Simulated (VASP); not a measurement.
Wanted: the native input for a VASP 6.6.1 run.

```
Task                   : single point
Functional             : LDA
Potentials or basis    : VASP PAW LDA potentials, release 64 (Sb, Pt)
Cutoff                 : 520 eV
k mesh                 : 6 × 6 × 4
Occupations            : gaussian, width 0.05 eV
Spin                   : no spin polarisation
Dipole correction      : no
Further INCAR settings : ALGO = Normal; EDIFF = 1e-06; NBANDS = 23
```

The structure of SbPt lies in POSCAR:

```
SbPt
1.0
    4.1184552569      0.0000000000      0.0000000000
   -2.0592276285      3.5666868769      0.0000000000
    0.0000000000      0.0000000000      5.5027147933
Sb Pt
2 2
Direct
    0.3333333333      0.6666666667      0.2500000000
    0.6666666667      0.3333333333      0.7500000000
    0.0000000000      0.0000000000      0.0000000000
    0.0000000000      0.0000000000      0.5000000000
```

One way to write it, as run:

INCAR

```
PREC = Accurate ; ENCUT = 520
EDIFF = 1E-6 ; ISMEAR = 0
SIGMA = 0.05 ; LREAL = F
LASPH = T ; NELM = 100
ALGO = Normal ; ISIF = 2
LWAVE = F ; LCHARG = T
LELF = T ; LVHAR = T
NBANDS = 23
```

KPOINTS

```
regular mesh
0
Gamma
  6 6 4
```

Potentials or basis: VASP PAW LDA potentials, release 64 (Sb, Pt).

The run is started by

```bash
$ cat potpaw_LDA.64/Sb/POTCAR potpaw_LDA.64/Pt/POTCAR > POTCAR
$ mpirun -np 1 vasp_std > vasp.out
```

It gave:

The pressure is -0.1 GPa. The band gap on the k mesh is zero (bands 15 and 16 overlap by 4.13 eV).

Caveat: spin-orbit coupling is left out, which moves the levels of the heavy elements.

Run time: 19 s on 1 thread of AMD EPYC 9R45 96-Core Processor (Zen 5), on a shared host, peak memory 0.15 GiB.
